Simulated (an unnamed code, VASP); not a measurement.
**One calculation of AlNi3, two programs**

The input INCAR:

```
SYSTEM = AlNi3
PREC = Accurate
ENCUT = 520
EDIFF = 1E-6
ISMEAR = 0
SIGMA = 0.15
LREAL = .FALSE.
LASPH = .TRUE.
NELM = 60
ALGO = Fast
ISIF = 2
LWAVE = .FALSE.
LCHARG = .TRUE.
GGA = PE
LELF = .TRUE.
LVHAR = .TRUE.
NBANDS = 24
```

Contents of KPOINTS:

```
Automatic mesh
0
G
  14 14 14
  0 0 0
```

Contents of POSCAR:

```
AlNi3
1.0
   -0.2188475643      2.6531677147      2.6531677147
    2.6531677147     -0.2188475643      2.6531677147
    2.6531677147      2.6531677147     -0.2188475643
Al Ni
1 3
Direct
    0.5000000000      0.5000000000      0.5000000000
    0.2500000000      0.2500000000      0.2500000000
    0.0000000000      0.0000000000      0.0000000000
    0.7500000000      0.7500000000      0.7500000000
```

Input for the unnamed code:

```yaml
crystal:
  lattice:
    - [-0.2188475643, 2.6531677147, 2.6531677147]
    - [2.6531677147, -0.2188475643, 2.6531677147]
    - [2.6531677147, 2.6531677147, -0.2188475643]
  atoms:
    - { symbol: Al, position: [0.5, 0.5, 0.5] }
    - { symbol: Ni, position: [0.25, 0.25, 0.25] }
    - { symbol: Ni, position: [0.0, 0.0, 0.0] }
    - { symbol: Ni, position: [0.75, 0.75, 0.75] }
basis:
  ecutwfc: 520.0
kpoints:
  mp_grid: { grid: [14, 14, 14] }
hamiltonian:
  xc: pbe
  pseudopotentials: { kind: paw, paw: { folder: soft_1 } }
scf:
  occupations: { method: gaussian, width: 0.15 }
output:
  forces: true
  stress: true
  eigenvalues: true
```

Alike in both runs: task single point; functional PBE; k mesh 14 × 14 × 14; occupations gaussian, width 0.15 eV; no spin polarisation.

|  | VASP | unnamed code |
| --- | --- | --- |
| version | VASP 6.6.1 | unnamed code |
| potentials or method | VASP PAW PBE potentials, release 64 (Al, Ni) | scalar-relativistic, plane waves, PAW |
| plane-wave cutoff (eV) | 520 | 520 |
| valence electrons in the cell | 33 | 57 |

|  | VASP | unnamed code | unnamed code less VASP |
| --- | --- | --- | --- |
| gap on the k mesh at the Fermi level (eV) | none | none | - |
| pressure (GPa) | 22.4 | 22.5 | +0.09 |
| traceless stress, the component that is largest in VASP (GPa) | 17.90 | 18.03 | +0.126 |
| rms of the force components (eV/Å) | 0.115 | 0.124 | +0.0096 |

Atom by atom the forces differ by 0.010 eV/Å (rms over components). A gap of «none» marks a metal or a gap that the smearing closes. The functional is the same, so the differences come from potentials, cutoffs and numerics. VASP's potentials hold 33 valence electrons a cell and the unnamed code's 57, so a difference there can come from the potentials and not from the codes.

Time and hardware:

- unnamed code: 17 s of wall time on 4 threads of an Arm Neoverse N1, started by `dft run input.yaml --threads 4 --pin off --max-ram 8192MiB --backend cpu --events-out ev --progress --plain --runs-dir out`.

Each time is that of a single run on a shared host, so it is rough. A run may also have computed things that aren't shown. The unnamed code was a development build.
